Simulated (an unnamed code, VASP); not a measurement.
# C: VASP beside the unnamed code

Contents of INCAR:

```
PREC = Accurate
ENCUT = 520
EDIFF = 1E-6
ISMEAR = 0
SIGMA = 0.05
LREAL = False
LASPH = True
NELM = 60
ALGO = Normal
ISIF = 2
LWAVE = False
LCHARG = False
NBANDS = 11
```

File KPOINTS:

```
regular mesh
0
Gamma
  12 12 12
```

Contents of POSCAR:

```
C
1.0
    0.0000000000      1.7374228774      1.8677295932
    1.7374228774      0.0000000000      1.8677295932
    1.7374228774      1.7374228774      0.0000000000
C
2
Direct
    0.5000000000      0.5000000000      0.5000000000
    0.7500000000      0.7500000000      0.7500000000
```

Input for the unnamed code:

```yaml
crystal:
  lattice:
    - [0.0, 1.7374228774, 1.8677295932]
    - [1.7374228774, 0.0, 1.8677295932]
    - [1.7374228774, 1.7374228774, 0.0]
  atoms:
    - { symbol: C, position: [0.5, 0.5, 0.5] }
    - { symbol: C, position: [0.75, 0.75, 0.75] }
basis:
  ecutwfc: 520.0
kpoints:
  mp_grid: { grid: [12, 12, 12] }
hamiltonian:
  xc: lda
  pseudopotentials: { kind: paw, paw: { folder: soft_1 } }
scf:
  occupations: { method: gaussian, width: 0.05 }
output:
  forces: true
  stress: true
  eigenvalues: true
```

Alike in both runs: task single point; functional LDA; k mesh 12 × 12 × 12; occupations gaussian, width 0.05 eV; no spin polarisation.

|  | VASP | unnamed code |
| --- | --- | --- |
| version | VASP 6.6.1 | unnamed code |
| potentials or method | VASP PAW LDA potentials, release 64 (C), cutoff 520 eV | scalar-relativistic, plane waves, PAW |
| valence electrons in the cell | 8 | 8 |

```tsv
	VASP	unnamed code	unnamed code less VASP
gap on the k mesh at the Fermi level (eV)	3.23	3.24	+0.008
least direct gap on the mesh (eV)	4.92	4.92	-0.002
pressure (GPa)	-8.9	-10.5	-1.56
traceless stress, the component that is largest in VASP (GPa)	-48.11	-48.18	-0.065
```

LDA's correlation is that of Perdew and Zunger in VASP and of Perdew and Wang (1992) in the unnamed code.

Cost of the runs:

|  | VASP | unnamed code |
| --- | --- | --- |
| wall time | not given | 1.1 s |
| run on | 1 core | 1 thread |
| processor | Intel Xeon 6975P-C | Arm Neoverse V2 |
| launch command | `mpirun -np 1 vasp_std > vasp.out` | `dft run input.yaml --threads 1 --pin off --max-ram 2048MiB --backend cpu --events-out ev --progress --plain --runs-dir out` |

Each time is that of a single run on a shared host, so it is rough. A time includes anything else that the run computed. The unnamed code was a development build.
